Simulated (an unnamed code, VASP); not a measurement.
Two plane-wave programs on SnO

The input INCAR:

```
PREC = Accurate
ENCUT = 520
EDIFF = 1E-6
ISMEAR = 0
SIGMA = 0.15
LREAL = False
LASPH = True
NELM = 100
ALGO = Normal
ISIF = 2
LWAVE = False
LCHARG = False
GGA = PS
NBANDS = 28
```

File KPOINTS:

```
regular mesh
0
Gamma
  12 12 10
```

Contents of POSCAR:

```
SnO
1.0
    3.5536846131      0.0000000000      0.0000000000
    0.0000000000      3.5536846131      0.0000000000
    0.0000000000      0.0000000000      5.0089184621
Sn O
2 2
Direct
    0.0000000000      0.5000000000      0.2425296443
    0.5000000000      0.0000000000      0.7574703557
    0.0000000000      0.0000000000      0.0000000000
    0.5000000000      0.5000000000      0.0000000000
```

Input for the unnamed code:

```yaml
crystal:
  lattice:
    - [3.5536846131, 0.0, 0.0]
    - [0.0, 3.5536846131, 0.0]
    - [0.0, 0.0, 5.0089184621]
  atoms:
    - { symbol: Sn, position: [0.0, 0.5, 0.2425296443] }
    - { symbol: Sn, position: [0.5, 0.0, 0.7574703557] }
    - { symbol: O, position: [0.0, 0.0, 0.0] }
    - { symbol: O, position: [0.5, 0.5, 0.0] }
basis:
  ecutwfc: 520.0
kpoints:
  mp_grid: { grid: [12, 12, 10] }
hamiltonian:
  xc: pbesol
scf:
  occupations: { method: gaussian, width: 0.15 }
output:
  forces: true
  stress: true
  eigenvalues: true
```

Alike in both runs: task single point; functional PBEsol; k mesh 12 × 12 × 10; occupations gaussian, width 0.15 eV; no spin polarisation.

|  | VASP | unnamed code |
| --- | --- | --- |
| version | VASP 6.6.1 | unnamed code |
| potentials or method | VASP PAW PBE potentials, release 64 (Sn_d, O) | scalar-relativistic, plane waves, PAW |
| plane-wave cutoff (eV) | 520 | 520 |
| valence electrons in the cell | 40 | 40 |

The unnamed code gave:

* gap on the k mesh at the Fermi level (eV): none
* pressure (GPa): 11.9
* traceless stress, the component that is largest in VASP (GPa): -9.23
* rms of the force components (eV/Å): 0.253

Question: Which values does VASP return?

Answer: gap on the k mesh at the Fermi level (eV): none; pressure (GPa): 12.3; traceless stress, the component that is largest in VASP (GPa): -9.17; rms of the force components (eV/Å): 0.298.

VASP's potentials were made for PBE, not for PBEsol. Atom by atom the forces differ by 0.046 eV/Å (rms over components). A gap of «none» marks a metal or a gap that the smearing closes.

Time and hardware:

- unnamed code: 17 s of wall time on 1 thread of an Intel Xeon Platinum 8259CL (Skylake/Cascade Lake), started by `dft run input.yaml --threads 1 --pin off --max-ram 2048MiB --backend cpu --events-out ev --progress --plain --runs-dir out`.

Each time is that of a single run on a shared host, so it is rough. A run may also have computed things that aren't shown. The unnamed code was a development build.
